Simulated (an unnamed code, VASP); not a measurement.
Be4C: VASP beside the unnamed code

```
Be C
1.0
    -2.09193    2.09193    2.60517
     2.09193   -2.09193    2.60517
     2.09193    2.09193   -2.60517
Be C
4 1
Direct
  0.59809 0.20228 0.10565
  0.09663 0.49244 0.89435
  0.20228 0.09663 0.60419
  0.49244 0.59809 0.39581
  0.90184 0.90184 0.00000
```

Alike in both runs: task relaxation of cell and atoms; functional PBE; k mesh 6 × 6 × 6; occupations gaussian, width 0.1 eV; no spin polarisation.

```csv
,VASP,unnamed code
version,VASP 6.6.1,unnamed code
potentials or method,"VASP PAW PBE potentials, release 64 (Be, C), cutoff 600 eV","scalar-relativistic, plane waves, PAW"
valence electrons in the cell,12,12
```

```csv
,VASP,unnamed code,unnamed code less VASP
"gap on the k mesh at the Fermi level, each at its own relaxed structure (eV)",none,none,-
relaxed volume (Å³/atom),7.49,7.46,-0.029
relaxed cell length with the largest relative difference (Å),3.668,3.664,-0.0040
```

A gap of «none» marks a metal or a gap that the smearing closes.

Noted on VASP's run: the volume moved by over 15 %.

Run times:

|  | VASP | unnamed code |
| --- | --- | --- |
| wall time | not given | 12 s |
| run on | 1 core | 1 thread |
| processor | Intel Xeon 6975P-C (Granite Rapids) | Intel Xeon 6975P-C (Granite Rapids) |
| launch command | `mpirun -np 1 vasp_std > vasp.out` | `dft run input.yaml --threads 1 --pin off --max-ram 2560MiB --backend cpu --events-out ev --progress --plain --runs-dir out` |

Each run was timed once on a shared host, so it is rough. The unnamed code's time covers its whole relaxation, of 12 steps. The unnamed code was a development build. These times show the scale of the cost.
